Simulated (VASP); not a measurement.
# HfO2 (Fm-3m) in VASP: single point with LDA

Aim: the single point of HfO2 with LDA.

All numbers are computed with VASP 6.6.1; they aren't measurements. Logs are shortened: lines on timing, memory, paths and dates and some standing lists are left out, and cuts for length are marked.

## 1. The cell of the first run

The structure is cubic, space group Fm-3m (No. 225). Conventional cell: a = 5.001 Å, b = 5.001 Å, c = 5.001 Å, α = 90.00°, β = 90.00°, γ = 90.00°. Within 2.9 Å of Hf (site symmetry m-3m) lie 8 O at 2.17 Å. O (site symmetry -43m) has 4 Hf at 2.17 Å and 6 O at 2.50 Å within 2.9 Å.

## 2. Single point, LDA

INCAR

```
SYSTEM = HfO2
PREC = Accurate
ENCUT = 600
EDIFF = 1E-6
ISMEAR = 0
SIGMA = 0.01
LREAL = .FALSE.
LASPH = .TRUE.
NELM = 120
ALGO = Normal
ISIF = 2
LWAVE = .FALSE.
LCHARG = .TRUE.
GGA = CA
LELF = .TRUE.
LVHAR = .TRUE.
NBANDS = 18
GGA_COMPAT = .FALSE.
```

KPOINTS

```
Automatic mesh
0
G
  6 6 6
  0 0 0
```

POSCAR

```
HfO2
1.0
    0.0000000000      2.5005333234      2.5005333234
    2.5005333234      0.0000000000      2.5005333234
    2.5005333234      2.5005333234      0.0000000000
Hf O
1 2
Direct
    0.0000000000      0.0000000000      0.0000000000
    0.7500000000      0.7500000000      0.7500000000
    0.2500000000      0.2500000000      0.2500000000
```

Potentials or basis: VASP PAW LDA potentials, release 64 (Hf_pv, O).

Command:

```bash
$ cat potpaw_LDA.64/Hf_pv/POTCAR potpaw_LDA.64/O/POTCAR > POTCAR
$ mpirun -np 1 vasp_std > vasp.out
```

OUTCAR:

```text
SYSTEM = HfO2
   PREC = Accurate
   ENCUT = 600
   EDIFF = 1E-6
   ISMEAR = 0
   LREAL = .FALSE.
   LASPH = .TRUE.
   NELM = 120
   ISIF = 2
   GGA = CA

 ion  position               nearest neighbor table
   1  0.000  0.000  0.000-   2 2.17   2 2.17   2 2.17   2 2.17   3 2.17   3 2.17   3 2.17   3 2.17

   2  0.750  0.750  0.750-   1 2.17   1 2.17   1 2.17   1 2.17
   3  0.250  0.250  0.250-   1 2.17   1 2.17   1 2.17   1 2.17

  LATTYP: Found a face centered cubic cell.
 ALAT       =     5.0010666468

  Lattice vectors:

 A1 = (   0.0000000000,   2.5005333234,   2.5005333234)
 A2 = (   2.5005333234,   0.0000000000,   2.5005333234)
 A3 = (   2.5005333234,   2.5005333234,   0.0000000000)

Analysis of symmetry for initial positions (statically):
=====================================================================
 Subroutine PRICEL returns:
 Original cell was already a primitive cell.

 Routine SETGRP: Setting up the symmetry group for a
 face centered cubic supercell.

 Subroutine GETGRP returns: Found 48 space group operations
 (whereof 48 operations were pure point group operations)
 out of a pool of 48 trial point group operations.

The static configuration has the point symmetry O_h .

Analysis of symmetry for dynamics (positions and initial velocities):
=====================================================================
 Subroutine PRICEL returns:
 Original cell was already a primitive cell.

 Routine SETGRP: Setting up the symmetry group for a
 face centered cubic supercell.

 Subroutine GETGRP returns: Found 48 space group operations
 (whereof 48 operations were pure point group operations)
 out of a pool of 48 trial point group operations.

The dynamic configuration has the point symmetry O_h .

 Subroutine INISYM returns: Found 48 space group operations
 (whereof 48 operations are pure point group operations),
 and found     1 'primitive' translations

----------------------------------------------------------------------------------------

                                     Primitive cell

  volume of cell :      31.2700

  direct lattice vectors                    reciprocal lattice vectors
     0.000000000  2.500533323  2.500533323    -0.199957343  0.199957343  0.199957343
     2.500533323  0.000000000  2.500533323     0.199957343 -0.199957343  0.199957343
     2.500533323  2.500533323  0.000000000     0.199957343  0.199957343 -0.199957343

  length of vectors
[... 74 lines left out ...]
   NELM   =    120;   NELMIN=  2; NELMDL= -5     # of ELM steps
   EDIFF  = 0.1E-05   stopping-criterion for ELM
   LREAL  =      F    real-space projection
   EDIFFG = 0.1E-04   stopping-criterion for IOM
   NSW    =      0    number of steps for IOM
   IBRION =     -1    ionic relax: 0-MD 1-quasi-New 2-CG
   NFREE  =      0    steps in history (QN), initial steepest desc. (CG)
   ISIF   =      2    stress and relaxation
   ISYM   =      2    0-nonsym 1-usesym 2-fastsym
   POTIM  = 0.5000    time-step for ionic-motion
   TEBEG  =    0.0;   TEEND  =   0.0 temperature during run
   PSTRESS=    0.0 pullay stress
   NELECT =      22.0000    total number of electrons
   NUPDOWN=      -1.0000    fix difference up-down
   EMIN   =  10.00;   EMAX   =-10.00  energy-range for DOS
   EFERMI =   0.00;   METHOD = LEGACY
   ISMEAR =     0;   SIGMA  =   0.01  broadening in eV -4-tet -1-fermi 0-gaus
   EFERMI_NEDOS =   21; number of points for ismear=-14 and -15
   IALGO  =     38    algorithm
   IMIX   =      4    mixing-type and parameters
     AMIX     =   0.40;   BMIX     =  1.00
     AMIX_MAG =   1.60;   BMIX_MAG =  1.00
  volume/ion in A,a.u.               =      10.42        70.34
  Fermi-wavevector in a.u.,A,eV,Ry     =   1.456039  2.751515 28.845035  2.120050
  Thomas-Fermi vector in A             =   2.573004
   LORBIT       =      0    0 simple, 1 ext, 2 COOP (PROOUT), +10 PAW based schemes
   GGA     = CA    functional components
   LHFCALC =     F    Hartree Fock is set to
   AEXX    =    0.0000 exact exchange contribution
   IVDW    =     0    specifies the selected vdW correction
   LEPSILON=     F    determine dielectric tensor
   LRPA    =     F    only Hartree local field effects (RPA)
 non-spin polarized calculation
 Gauss-broadening in eV      SIGMA  =   0.01
  energy-cutoff  :      600.00
  volume of cell :       31.27
 maximum number of plane-waves:      1056
   NGX = 15   NGY = 15   NGZ = 15

 number of electron      22.0000000 magnetization

 Free energy of the ion-electron system (eV)
  ---------------------------------------------------
  ext. energy  EPLUGINS =         0.00000000
  ---------------------------------------------------
  free energy    TOTEN  =       -33.07399803 eV

  energy without entropy =      -33.07399803  energy(sigma->0) =      -33.07399803

 E-fermi :   4.4833     XC(G=0): -12.5284

 val. band max:        4.4174874692   @ k =   0.5000   0.5000   0.0000
 cond. band min:       8.1209123126   @ k =   0.5000   0.5000   0.0000
 fundamental gap:      3.7034248434
 Fermi energy:         4.4832837880

 k-point     1 :       0.0000    0.0000    0.0000
  band No.  band energies     occupation
      1     -24.8936      2.00000
      2     -24.8936      2.00000
      3     -24.8936      2.00000
      4     -14.3184      2.00000
      5     -10.9439      2.00000
      6      -1.2489      2.00000
[... 313 lines left out ...]
      5     -11.9596      2.00000
      6      -1.7733      2.00000
[... 10 lines left out ...]
     17      17.2418      0.00000
     18      17.6152      0.00000

------------------------ aborting loop because EDIFF is reached ----------------------------------------

  FORCE on cell =-STRESS in cart. coord.  units (eV):
  Direction    XX          YY          ZZ          XY          YZ          ZX
  --------------------------------------------------------------------------------------
  -------------------------------------------------------------------------------------
  Total       -0.6877474     -0.6877474     -0.6877474      0.0000000      0.0000000      0.0000000
  in kB      -35.2380264    -35.2380264    -35.2380264      0.0000000      0.0000000      0.0000000
  external PRESSURE =     -35.2380264 kB  Pullay stress =       0.0000000 kB

 VOLUME and BASIS-vectors are now :
 -----------------------------------------------------------------------------
  energy-cutoff  :      600.00
  volume of cell :       31.27
      direct lattice vectors                 reciprocal lattice vectors
     0.000000000  2.500533323  2.500533323    -0.199957343  0.199957343  0.199957343
     2.500533323  0.000000000  2.500533323     0.199957343 -0.199957343  0.199957343
     2.500533323  2.500533323  0.000000000     0.199957343  0.199957343 -0.199957343

 POSITION                                       TOTAL-FORCE (eV/Angst)
 -----------------------------------------------------------------------------------
      0.00000      0.00000      0.00000        -0.000000     -0.000000      0.000000
      3.75080      3.75080      3.75080        -0.000000     -0.000000     -0.000000
      1.25027      1.25027      1.25027         0.000000      0.000000      0.000000
 -----------------------------------------------------------------------------------
    total drift:                                0.000000      0.000000      0.000000

  FREE ENERGIE OF THE ION-ELECTRON SYSTEM (eV)
  ---------------------------------------------------
  free  energy   TOTEN  =       -33.0739980256 eV

  energy  without entropy=      -33.0739980256  energy(sigma->0) =      -33.07399803
```

Wall time 9.3 s (1 thread of Intel Xeon 8481C, shared host); peak memory 0.14 GiB.

What came out:

```yaml
Free_energy: -33.0740 eV
Pressure: -3.5 GPa
Band_gap_on_the_k_mesh: 3.70 eV
```

Levels at points of the mesh, in eV from the valence-band top:
| k point | band 7 | band 8 | band 9 | band 10 | band 11 | band 12 | band 13 | band 14 | band 15 | band 16 |
| --- | --- | --- | --- | --- | --- | --- | --- | --- | --- | --- |
| (0.00, 0.00, 0.00) | -5.67 | -5.67 | -0.63 | -0.63 | -0.63 | 3.78 | 3.78 | 6.02 | 10.89 | 10.89 |
| (0.50, 0.00, 0.00) | -4.59 | -3.13 | -2.85 | -1.89 | -1.89 | 4.57 | 4.57 | 7.33 | 8.93 | 9.76 |
| (0.50, 0.50, 0.00) | -3.57 | -3.57 | -1.62 | -1.62 | 0.00 | 3.70 | 5.55 | 6.98 | 8.45 | 8.45 |

Caveat: the cell stands under tension; spin-orbit coupling is left out, which moves the levels of the heavy elements.
